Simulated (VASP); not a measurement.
Here is a VASP 6.6.1 calculation.

File POSCAR:

```
SnSe2
1.0
    3.7201367107      0.0000000000      0.0000000000
   -1.8600683554      3.2217328970      0.0000000000
    0.0000000000      0.0000000000     30.0650267632
Sn Se
1 2
Direct
    0.0000000000      0.0000000000      0.2993511388
    0.3333333333      0.6666666667      0.3528865954
    0.6666666667      0.3333333333      0.2458156822
```

Contents of INCAR.step1:

```
SYSTEM = SnSe2
PREC     = Accurate       ! precision mode
ENCUT    = 520            ! plane-wave cutoff, eV
ISMEAR   = 0              ! smearing method
SIGMA    = 0.01           ! smearing width, eV
LREAL    = .False.        ! projectors in reciprocal space
LASPH    = .True.         ! aspherical terms in the spheres
NELM     = 100            ! most SCF steps
LDIPOL   = .True.       
IDIPOL   = 3            
DIPOL    = 0.5 0.5 0.299
NBANDS   = 20             ! bands
GGA      = PE             ! functional
ALGO     = Normal         ! electronic algorithm
EDIFF    = 1E-4           ! SCF threshold, eV
LWAVE    = .True.         ! write WAVECAR
LCHARG   = .False.        ! write CHGCAR
```

INCAR.step2

```
SYSTEM = SnSe2
PREC     = Accurate       ! precision mode
ENCUT    = 520            ! plane-wave cutoff, eV
EDIFF    = 1E-6           ! SCF threshold, eV
ISMEAR   = 0              ! smearing method
SIGMA    = 0.01           ! smearing width, eV
LREAL    = .False.        ! projectors in reciprocal space
LASPH    = .True.         ! aspherical terms in the spheres
NELM     = 100            ! most SCF steps
ALGO     = Normal         ! electronic algorithm
ISIF     = 2              ! what is computed and relaxed
LWAVE    = .False.        ! write WAVECAR
LCHARG   = .False.        ! write CHGCAR
LDIPOL   = .True.       
IDIPOL   = 3            
DIPOL    = 0.5 0.5 0.299
METAGGA  = R2SCAN         ! meta-GGA
LMIXTAU  = .True.       
NBANDS   = 20             ! bands
ISTART   = 1
```

Contents of KPOINTS:

```
regular mesh
0
Gamma
  12 12 1
  0 0 0
```

Potentials or basis: VASP PAW PBE potentials, release 64 (Sn_d, Se).

Launch:

```console
$ cat potpaw_PBE.64/Sn_d/POTCAR potpaw_PBE.64/Se/POTCAR > POTCAR
$ cp INCAR.step1 INCAR
$ mpirun -np 1 vasp_std > vasp.out
$ cp INCAR.step2 INCAR
$ mpirun -np 1 vasp_std > vasp.out
```

Q: Predict the band gap on the k mesh.

A: 1.00 eV (least direct gap 1.45 eV).

Q: What does it give for the largest force?

A: 0.020 eV/Å.

Forces in eV/Å, atoms in the order of the input:
```
Sn   0.000  0.000  0.000
Se   0.000  0.000  0.020
Se   0.000  0.000 -0.020
```

Caveat: the cell differs from its parent crystal (strain -3.0%); the PAW data sets were made with another functional, which shifts forces and pressure a little; spin-orbit coupling is left out, which moves the levels of the heavy elements.

Run time: the r2SCAN single point behind this (3 atoms in its input) took 6.4 min (wall time) on one MPI rank of Intel Xeon 6975P-C (Granite Rapids). The host was shared with other jobs.
